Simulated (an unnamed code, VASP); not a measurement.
**Two plane-wave programs on Cu**

INCAR

```
SYSTEM = Cu
ALGO     = Normal         ! electronic algorithm
EDIFF    = 1E-6           ! SCF threshold, eV
ENCUT    = 520            ! plane-wave cutoff, eV
ISIF     = 2              ! what is computed and relaxed
ISMEAR   = 0              ! smearing method
LASPH    = .True.         ! aspherical terms in the spheres
LCHARG   = .False.        ! write CHGCAR
LREAL    = .False.        ! projectors in reciprocal space
LWAVE    = .False.        ! write WAVECAR
NBANDS   = 12             ! bands
NELM     = 60             ! most SCF steps
PREC     = Accurate       ! precision mode
SIGMA    = 0.15           ! smearing width, eV
```

KPOINTS

```
k-points
0
Gamma
  24 24 24
  0 0 0
```

Contents of POSCAR:

```
Cu
1.0
   -1.3567247823      1.3567247823      1.3953914386
    1.3567247823     -1.3567247823      1.3953914386
    1.3567247823      1.3567247823     -1.3953914386
Cu
1
Direct
    0.0000000000      0.0000000000      0.0000000000
```

Input for the unnamed code:

```yaml
crystal:
  lattice:
    - [-1.3567247823, 1.3567247823, 1.3953914386]
    - [1.3567247823, -1.3567247823, 1.3953914386]
    - [1.3567247823, 1.3567247823, -1.3953914386]
  atoms:
    - { symbol: Cu, position: [0.0, 0.0, 0.0] }
basis:
  ecutwfc: 520.0
kpoints:
  mp_grid: { grid: [24, 24, 24] }
hamiltonian:
  xc: lda
  pseudopotentials: { kind: paw, paw: { folder: soft_1 } }
scf:
  occupations: { method: gaussian, width: 0.15 }
output:
  forces: true
  stress: true
  eigenvalues: true
```

Alike in both runs: task single point; functional LDA; k mesh 24 × 24 × 24; occupations gaussian, width 0.15 eV; no spin polarisation.

```csv
,VASP,unnamed code
version,VASP 6.6.1,unnamed code
potentials or method,"VASP PAW LDA potentials, release 64 (Cu)","scalar-relativistic, plane waves, PAW"
plane-wave cutoff (eV),520,520
valence electrons in the cell,11,19
```

|  | VASP | unnamed code | unnamed code less VASP |
| --- | --- | --- | --- |
| gap on the k mesh at the Fermi level (eV) | none | none | - |
| pressure (GPa) | 14.3 | 13.3 | -0.97 |
| traceless stress, the component that is largest in VASP (GPa) | 0.25 | 0.26 | +0.009 |

The unnamed code warns that its potentials were made for another functional, while VASP's fit it. LDA's correlation is that of Perdew and Zunger in VASP and of Perdew and Wang (1992) in the unnamed code. A gap of «none» marks a metal or a gap that the smearing closes. VASP's potentials hold 11 valence electrons a cell and the unnamed code's 19, so a difference there can come from the potentials and not from the codes.

Run times:

|  | unnamed code | VASP |
| --- | --- | --- |
| wall time | 4.1 s | not given |
| run on | 1 thread | 1 core |
| processor | AMD EPYC 9R45 (Zen 5) | AMD EPYC 7R13 (Zen 3) |
| launch command | `dft run input.yaml --threads 1 --pin off --max-ram 2048MiB --backend cpu --events-out ev --progress --plain --runs-dir out` | `mpirun -np 1 vasp_std > vasp.out` |

Each run was timed once on a shared host, so it is rough. A time includes anything else that the run computed. The unnamed code was a development build.
